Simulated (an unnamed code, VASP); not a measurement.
## Two plane-wave programs on CdSe

INCAR

```
PREC = Accurate ; ENCUT = 500
EDIFF = 1E-7 ; ISMEAR = -1
SIGMA = 0.08 ; LREAL = False
LASPH = True ; NELM = 120
ALGO = Normal ; ISIF = 3
LWAVE = False ; LCHARG = False
GGA = PE ; IBRION = 2
NSW = 60 ; EDIFFG = -0.005
GGA_COMPAT = False ; NELMIN = 4
```

File KPOINTS:

```
Automatic mesh
0
Gamma
  14 14 14
```

File POSCAR:

```
CdSe
1.0
    0.0000000000      2.6892810254      2.6892810254
    2.6892810254      0.0000000000      2.6892810254
    2.6892810254      2.6892810254      0.0000000000
Cd Se
1 1
Direct
    0.0000000000      0.0000000000      0.0000000000
    0.5000000000      0.5000000000      0.5000000000
```

Input for the unnamed code:

```yaml
crystal:
  lattice:
    - [0.0, 2.6892810254, 2.6892810254]
    - [2.6892810254, 0.0, 2.6892810254]
    - [2.6892810254, 2.6892810254, 0.0]
  atoms:
    - { symbol: Cd, position: [0.0, 0.0, 0.0] }
    - { symbol: Se, position: [0.5, 0.5, 0.5] }
kpoints:
  mp_grid: { grid: [14, 14, 14] }
scf:
  occupations: { method: fermi_dirac, width: 0.08 }
hamiltonian:
  xc: pbe
  pseudopotentials: { kind: paw }
output:
  forces: true
  stress: true
  write_density: true
  write_potential: true
  elf: true
  volumetric_format: npy
relax:
  f_tol: 0.005
  max_steps: 40
  cell: {}
```

Alike in both runs: task relaxation of cell and atoms; functional PBE; k mesh 14 × 14 × 14; occupations fermi-dirac, width 0.08 eV; no spin polarisation.

|  | VASP | unnamed code |
| --- | --- | --- |
| version | VASP 6.6.1 | unnamed code |
| potentials or method | VASP PAW PBE potentials, release 64 (Cd, Se) | PAW with the unnamed code's default frozen-core files, scalar-relativistic |
| plane-wave cutoff (eV) | 500 | 420 |
| valence electrons in the cell | 18 | 36 |

The unnamed code gave:

- relaxed volume (Å³/atom): 23.62
- relaxed cell length with the largest relative difference (Å): 4.058

Q: Estimate VASP's values.

A: Relaxed volume (Å³/atom): 23.65; relaxed cell length with the largest relative difference (Å): 4.059.

VASP's potentials hold 18 valence electrons a cell and the unnamed code's 36, so a difference there can come from the potentials and not from the codes.

Noted on VASP's run: the volume moved by over 15 %.

Run times:

- unnamed code: 24 s of wall time on 1 thread of an Arm Neoverse V2, started by `dft run input.yaml --threads 1 --pin off --max-ram 2048MiB --backend cpu --events-out ev --progress --plain --runs-dir out`.

Each time is that of a single run on a shared host, so it is rough. The unnamed code's time covers its whole relaxation, of 5 steps. The unnamed code was a development build. These times show the scale of the cost.
